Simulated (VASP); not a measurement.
# Ta2Si (I4/m) in VASP: a series of runs

Ta2Si is run at these levels: PBEsol; tasks: single point.

All numbers are computed with VASP 6.6.1; they aren't measurements. Logs are shortened: lines on timing, memory, paths and dates and some standing lists are left out, and cuts for length are marked.

## (1) The cell of the first run

Symmetry: I4/m, No. 87, tetragonal system. Conventional cell: a = 6.137 Å, b = 6.137 Å, c = 5.040 Å, α = 90.00°, β = 90.00°, γ = 90.00°. Ta (site symmetry m) has 4 Si at 2.53 to 2.75 Å and 9 Ta at 2.88 to 3.24 Å within 3.3 Å. Si (site symmetry 4) has 1 Si at 2.09 Å and 8 Ta at 2.53 to 2.75 Å within 2.8 Å.

## (2) Single point, PBEsol (atoms displaced along a vibrational mode)

The input, INCAR:

```
SYSTEM = Ta2Si
PREC     = Accurate       ! precision mode
ENCUT    = 520            ! plane-wave cutoff, eV
EDIFF    = 1E-7           ! SCF threshold, eV
ISMEAR   = 0              ! smearing method
SIGMA    = 0.15           ! smearing width, eV
LREAL    = .FALSE.        ! projectors in reciprocal space
LASPH    = .TRUE.         ! aspherical terms in the spheres
NELM     = 60             ! most SCF steps
ALGO     = Fast           ! electronic algorithm
ISIF     = 2              ! what is computed and relaxed
LWAVE    = .FALSE.        ! write WAVECAR
LCHARG   = .FALSE.        ! write CHGCAR
GGA      = PS             ! functional
NBANDS   = 35             ! bands
```

The input, KPOINTS:

```
regular mesh
0
G
  12 12 12
  0 0 0
```

The input, POSCAR:

```
Ta2Si
1.0
   -3.0683767195      3.0683767195      2.5198993614
    3.0683767195     -3.0683767195      2.5198993614
    3.0683767195      3.0683767195     -2.5198993614
Ta Si
4 2
Direct
    0.6933127293      0.8671803415      0.5604930708
    0.8671803415      0.3066872707      0.1738676123
    0.3066872707      0.1328196585      0.4395069292
    0.1328196585      0.6933127293      0.8261323878
    0.2922366505      0.2922366505      0.0000000000
    0.7077633495      0.7077633495      0.0000000000
```

Potentials or basis: VASP PAW PBE potentials, release 64 (Ta_pv, Si).

Run with:

```console
> cat potpaw_PBE.64/Ta_pv/POTCAR potpaw_PBE.64/Si/POTCAR > POTCAR
> mpirun -np 1 vasp_std > vasp.out
```

OUTCAR:

```text
SYSTEM = Ta2Si
   PREC = Accurate
   ENCUT = 520
   EDIFF = 1E-7
   ISMEAR = 0
   LREAL = .FALSE.
   LASPH = .TRUE.
   NELM = 60
   ISIF = 2
   GGA = PS

 ion  position               nearest neighbor table
   1  0.693  0.867  0.560-   5 2.53   6 2.53   6 2.75   5 2.75   3 2.88   4 2.90   2 2.90   3 2.98
                             3 2.98   2 3.24   2 3.24   4 3.24   4 3.24   2 3.60   4 3.60
   2  0.867  0.307  0.174-   6 2.53   5 2.53   5 2.75   6 2.75   4 2.88   3 2.90   1 2.90   4 2.98
                             4 2.98   1 3.24   3 3.24   1 3.24   3 3.24   1 3.60   3 3.60
   3  0.307  0.133  0.440-   5 2.53   6 2.53   6 2.75   5 2.75   1 2.88   2 2.90   4 2.90   1 2.98
                             1 2.98   2 3.24   4 3.24   4 3.24   2 3.24   4 3.60   2 3.60
   4  0.133  0.693  0.826-   6 2.53   5 2.53   5 2.75   6 2.75   2 2.88   3 2.90   1 2.90   2 2.98
                             2 2.98   1 3.24   3 3.24   1 3.24   3 3.24   1 3.60   3 3.60
   5  0.292  0.292  0.000-   6 2.09   3 2.53   1 2.53   4 2.53   2 2.53   4 2.75   1 2.75   3 2.75
                             2 2.75   6 2.95
   6  0.708  0.708  0.000-   5 2.09   2 2.53   4 2.53   3 2.53   1 2.53   4 2.75   3 2.75   1 2.75
                             2 2.75   5 2.95

  LATTYP: Found a body centered tetragonal cell.
 ALAT       =     6.1367534390
 C/A-ratio  =     0.8212483641

  Lattice vectors:

 A1 = (  -3.0683767195,   3.0683767195,   2.5198993614)
 A2 = (   3.0683767195,  -3.0683767195,   2.5198993614)
 A3 = (   3.0683767195,   3.0683767195,  -2.5198993614)

Analysis of symmetry for initial positions (statically):
=====================================================================
 Subroutine PRICEL returns:
 Original cell was already a primitive cell.

 Routine SETGRP: Setting up the symmetry group for a
 body centered tetragonal supercell.

 Subroutine GETGRP returns: Found  8 space group operations
 (whereof  8 operations were pure point group operations)
 out of a pool of 16 trial point group operations.

The static configuration has the point symmetry C_4h.

Analysis of symmetry for dynamics (positions and initial velocities):
=====================================================================
 Subroutine PRICEL returns:
 Original cell was already a primitive cell.

 Routine SETGRP: Setting up the symmetry group for a
 body centered tetragonal supercell.

 Subroutine GETGRP returns: Found  8 space group operations
 (whereof  8 operations were pure point group operations)
 out of a pool of 16 trial point group operations.

The dynamic configuration has the point symmetry C_4h.

 Subroutine INISYM returns: Found  8 space group operations
 (whereof  8 operations are pure point group operations),
 and found     1 'primitive' translations

----------------------------------------------------------------------------------------

                                     Primitive cell

  volume of cell :      94.8988

  direct lattice vectors                    reciprocal lattice vectors
    -3.068376719  3.068376719  2.519899361     0.000000000  0.162952612  0.198420623
     3.068376719 -3.068376719  2.519899361     0.162952612  0.000000000  0.198420623
     3.068376719  3.068376719 -2.519899361     0.162952612  0.162952612  0.000000000

  length of vectors
     5.017944218  5.017944218  5.017944218     0.256757273  0.256757273  0.230449793

  position of ions in fractional coordinates (direct lattice)
     0.693312729  0.867180342  0.560493071
     0.867180342  0.306687271  0.173867612
     0.306687271  0.132819658  0.439506929
     0.132819658  0.693312729  0.826132388
     0.292236651  0.292236651  0.000000000
     0.707763349  0.707763349  0.000000000

  ion indices of the primitive-cell ions
   primitive index   ion index
                 1           1
                 2           2
                 3           3
                 4           4
                 5           5
                 6           6

----------------------------------------------------------------------------------------

 KPOINTS: regular mesh

Automatic generation of k-mesh.
 Grid dimensions read from file:
 generate k-points for:   12   12   12

 Generating k-lattice:

  Cartesian coordinates                     Fractional coordinates (reciprocal lattice)
     0.000000000  0.013579384  0.016535052     0.083333333  0.000000000  0.000000000
     0.013579384  0.000000000  0.016535052     0.000000000  0.083333333  0.000000000
     0.013579384  0.013579384  0.000000000     0.000000000  0.000000000  0.083333333

  Length of vectors
     0.021396439  0.021396439  0.019204149

  Shift w.r.t. Gamma in fractional coordinates (k-lattice)
     0.000000000  0.000000000  0.000000000

 Subroutine IBZKPT returns following result:
 ===========================================

 Found    242 irreducible k-points:

 Following reciprocal coordinates:
            Coordinates               Weight
  0.000000  0.000000  0.000000      1.000000
  0.083333  0.000000  0.000000      8.000000
  0.166667 -0.000000  0.000000      8.000000
  0.250000  0.000000  0.000000      8.000000
  0.333333  0.000000  0.000000      8.000000
  0.416667 -0.000000  0.000000      8.000000
[... 16 lines left out ...]
 -0.250000  0.083333  0.000000      8.000000
 -0.083333  0.250000  0.000000      8.000000
 [... further k-points ...]
   k-points           NKPTS =    242   k-points in BZ     NKDIM =    242   number of bands    NBANDS=     35
   number of dos      NEDOS =    301   number of ions     NIONS =      6
   total plane-waves  NPLWV =  64000
   dimension x,y,z NGX =    40 NGY =   40 NGZ =   40
   dimension x,y,z NGXF=    80 NGYF=   80 NGZF=   80
   ions per type =               4   2
   NGX,Y,Z   is equivalent  to a cutoff of  13.25, 13.25, 13.25 a.u.
   NGXF,Y,Z  is equivalent  to a cutoff of  26.50, 26.50, 26.50 a.u.
 SYSTEM =  Ta2Si
   PREC   = accura    normal or accurate (medium, high low for compatibility)
   ISTART =      0    job   : 0-new  1-cont  2-samecut
   ICHARG =      2    charge: 1-file 2-atom 10-const
   ISPIN  =      1    spin polarized calculation?
   LNONCOLLINEAR =      F non collinear calculations
   LSORBIT =      F    spin-orbit coupling
   LASPH  =      T    aspherical Exc in radial PAW
   ENCUT  =  520.0 eV  38.22 Ry    6.18 a.u.   9.33  9.33  9.33*2*pi/ulx,y,z
   NELM   =     60;   NELMIN=  2; NELMDL= -5     # of ELM steps
   EDIFF  = 0.1E-06   stopping-criterion for ELM
   LREAL  =      F    real-space projection
   EDIFFG = 0.1E-05   stopping-criterion for IOM
   NSW    =      0    number of steps for IOM
   IBRION =     -1    ionic relax: 0-MD 1-quasi-New 2-CG
   NFREE  =      0    steps in history (QN), initial steepest desc. (CG)
   ISIF   =      2    stress and relaxation
   ISYM   =      2    0-nonsym 1-usesym 2-fastsym
   POTIM  = 0.5000    time-step for ionic-motion
   TEBEG  =    0.0;   TEEND  =   0.0 temperature during run
   PSTRESS=    0.0 pullay stress
   NELECT =      52.0000    total number of electrons
   NUPDOWN=      -1.0000    fix difference up-down
   EMIN   =  10.00;   EMAX   =-10.00  energy-range for DOS
   EFERMI =   0.00;   METHOD = LEGACY
   ISMEAR =     0;   SIGMA  =   0.15  broadening in eV -4-tet -1-fermi 0-gaus
   EFERMI_NEDOS =   21; number of points for ismear=-14 and -15
   IALGO  =     68    algorithm
   IMIX   =      4    mixing-type and parameters
     AMIX     =   0.40;   BMIX     =  1.00
     AMIX_MAG =   1.60;   BMIX_MAG =  1.00
  volume/ion in A,a.u.               =      15.82       106.73
  Fermi-wavevector in a.u.,A,eV,Ry     =   1.339643  2.531558 24.417607  1.794644
  Thomas-Fermi vector in A             =   2.468019
   LORBIT       =      0    0 simple, 1 ext, 2 COOP (PROOUT), +10 PAW based schemes
   GGA     = PS    functional components
   LHFCALC =     F    Hartree Fock is set to
   AEXX    =    0.0000 exact exchange contribution
   IVDW    =     0    specifies the selected vdW correction
   LEPSILON=     F    determine dielectric tensor
   LRPA    =     F    only Hartree local field effects (RPA)
 non-spin polarized calculation
 RMM-DIIS sequential band-by-band and
 Gauss-broadening in eV      SIGMA  =   0.15
  energy-cutoff  :      520.00
  volume of cell :       94.90
 maximum number of plane-waves:      2589
 NGX is ok and might be reduce to    40

 number of electron      51.9999994 magnetization

 Free energy of the ion-electron system (eV)
  ---------------------------------------------------
  ext. energy  EPLUGINS =         0.00000000
  ---------------------------------------------------
  free energy    TOTEN  =       -63.66449161 eV

  energy without entropy =      -63.63861390  energy(sigma->0) =      -63.65155276

 E-fermi :   7.4778     XC(G=0): -12.5739

 val. band max:        7.4734549778   @ k =   0.5000   0.0833   0.0000
 cond. band min:       7.4792043273   @ k =  -0.2500  -0.3333   0.0833
 fundamental gap:      0.0057493495
 Fermi energy:         7.4777920005

 k-point     1 :       0.0000    0.0000    0.0000
  band No.  band energies     occupation
      1     -26.9999      2.00000
      2     -26.9896      2.00000
      3     -26.9351      2.00000
      4     -26.9351      2.00000
      5     -26.8597      2.00000
      6     -26.8597      2.00000
[... 27 lines left out ...]
     34      11.3036      0.00000
     35      11.9651      0.00000

 k-point     2 :       0.0833    0.0000    0.0000
  band No.  band energies     occupation
      1     -27.0107      2.00000
      2     -26.9960      2.00000
      3     -26.9456      2.00000
      4     -26.9374      2.00000
      5     -26.8460      2.00000
      6     -26.8389      2.00000
[... 27 lines left out ...]
     34      11.1574      0.00000
     35      11.8935      0.00000
[... 796 lines left out ...]
     34      11.3517      0.00000
     35      11.7047      0.00000

 k-point    24 :      -0.0833    0.2500    0.0000
  band No.  band energies     occupation
      1     -27.0587      2.00000
      2     -26.9995      2.00000
      3     -26.9631      2.00000
      4     -26.8986      2.00000
      5     -26.8417      2.00000
      6     -26.7968      2.00000
[... 27 lines left out ...]
     34      11.4714      0.00000
     35      11.7396      0.00000

 [... further k-points ...]

------------------------ aborting loop because EDIFF is reached ----------------------------------------

  FORCE on cell =-STRESS in cart. coord.  units (eV):
  Direction    XX          YY          ZZ          XY          YZ          ZX
  --------------------------------------------------------------------------------------
  -------------------------------------------------------------------------------------
  Total        1.3091290      1.3091290     12.0069432      0.0000003      0.0000000      0.0000000
  in kB       22.1020464     22.1020464    202.7134159      0.0000051      0.0000000      0.0000000
  external PRESSURE =      82.3058362 kB  Pullay stress =       0.0000000 kB

 VOLUME and BASIS-vectors are now :
 -----------------------------------------------------------------------------
  energy-cutoff  :      520.00
  volume of cell :       94.90
      direct lattice vectors                 reciprocal lattice vectors
    -3.068376719  3.068376719  2.519899361     0.000000000  0.162952612  0.198420623
     3.068376719 -3.068376719  2.519899361     0.162952612  0.000000000  0.198420623
     3.068376719  3.068376719 -2.519899361     0.162952612  0.162952612  0.000000000

 POSITION                                       TOTAL-FORCE (eV/Angst)
 -----------------------------------------------------------------------------------
      2.25330      1.18631      2.51990        -1.463250     -2.771071     -0.000000
     -1.18631      2.25330      2.51990         2.771071     -1.463250      0.000000
      0.81508      1.88206      0.00000         1.463250      2.771071      0.000000
      4.25469      0.81508     -0.00000        -2.771071      1.463250     -0.000000
      0.00000      0.00000      1.47281         0.000000     -0.000000     -2.173714
      0.00000      0.00000      3.56698        -0.000000     -0.000000      2.173714
 -----------------------------------------------------------------------------------
    total drift:                               -0.000000     -0.000000      0.000000

  FREE ENERGIE OF THE ION-ELECTRON SYSTEM (eV)
  ---------------------------------------------------
  free  energy   TOTEN  =       -63.6644916134 eV

  energy  without entropy=      -63.6386138998  energy(sigma->0) =      -63.65155276
```

It took 17 min on 1 thread of Intel Xeon 8259CL, shared host; peak memory 0.71 GiB.

What came out:

```
Free energy            : -63.6645 eV
Pressure               : 8.2 GPa
Largest force          : 3.134 eV/Å
Band gap on the k mesh : zero (bands 26 and 27 overlap by 0.69 eV)
```

Forces in eV/Å, atoms in the order of the input:
```
Ta  -1.463 -2.771  0.000
Ta   2.771 -1.463  0.000
Ta   1.463  2.771  0.000
Ta  -2.771  1.463  0.000
Si   0.000  0.000 -2.174
Si   0.000  0.000  2.174
```

Caveat: the cell differs from its parent crystal (atoms displaced along a vibrational mode); the stress differs along the axes, from 2 to 20 GPa; the PAW data sets were made with another functional, which shifts forces and pressure a little; spin-orbit coupling is left out, which moves the levels of the heavy elements.

## (3) Single point, PBEsol (atoms displaced along a vibrational mode)

The input, INCAR:

```
PREC     = Accurate       # precision mode
ENCUT    = 520            # plane-wave cutoff, eV
EDIFF    = 1E-7           # SCF threshold, eV
ISMEAR   = 0              # smearing method
SIGMA    = 0.15           # smearing width, eV
LREAL    = F              # projectors in reciprocal space
LASPH    = T              # aspherical terms in the spheres
NELM     = 100            # most SCF steps
ALGO     = Fast           # electronic algorithm
ISIF     = 2              # what is computed and relaxed
LWAVE    = F              # write WAVECAR
LCHARG   = F              # write CHGCAR
GGA      = PS             # functional
NBANDS   = 35             # bands
```

The input, KPOINTS:

```
regular mesh
0
Gamma
  12 12 12
```

The input, POSCAR:

```
Ta2Si
1.0
   -3.0683767195      3.0683767195      2.5198993614
    3.0683767195     -3.0683767195      2.5198993614
    3.0683767195      3.0683767195     -2.5198993614
Ta Si
4 2
Direct
    0.6760289948      0.8498966070      0.5259256018
    0.8498966070      0.3239710052      0.1738676123
    0.3239710052      0.1501033930      0.4740743982
    0.1501033930      0.6760289948      0.8261323878
    0.2681014216      0.2681014216      0.0000000000
    0.7318985784      0.7318985784      0.0000000000
```

Potentials or basis: VASP PAW PBE potentials, release 64 (Ta_pv, Si).

Run with:

```console
> cat potpaw_PBE.64/Ta_pv/POTCAR potpaw_PBE.64/Si/POTCAR > POTCAR
> mpirun -np 1 vasp_std > vasp.out
```

It took 28 min on 1 thread of AMD EPYC (Zen 3), shared host; peak memory 0.67 GiB.

It converged, with:

* Free energy: -65.0917 eV
* Pressure: 1.6 GPa
* Largest force: 1.071 eV/Å
* Band gap on the k mesh: zero (bands 26 and 27 overlap by 0.64 eV)

Forces on the atoms (eV/Å):
```
Ta  -0.534 -0.928  0.000
Ta   0.928 -0.534  0.000
Ta   0.534  0.928  0.000
Ta  -0.928  0.534  0.000
Si   0.000  0.000 -0.252
Si   0.000  0.000  0.252
```

Stress tensor (GPa, compression positive):
```
0.23 0.00 0.00
0.00 0.23 0.00
0.00 0.00 4.34
```

Levels at points of the mesh, in eV from the Fermi level:
| k point | band 24 | band 25 | band 26 | band 27 | band 28 | band 29 |
| --- | --- | --- | --- | --- | --- | --- |
| (0.00, 0.00, 0.00) | -1.96 | -0.20 | 0.20 | 1.37 | 1.37 | 1.47 |
| (0.50, 0.00, 0.00) | -1.70 | -1.08 | -0.99 | 0.42 | 0.96 | 1.90 |
| (0.50, 0.50, 0.00) | -1.22 | -0.64 | -0.07 | 0.50 | 0.85 | 1.47 |
| (0.50, 0.50, 0.50) | -1.30 | -0.96 | -0.96 | 0.34 | 0.54 | 0.75 |

Caveat: the cell differs from its parent crystal (atoms displaced along a vibrational mode); the PAW data sets were made with another functional, which shifts forces and pressure a little; spin-orbit coupling is left out, which moves the levels of the heavy elements.
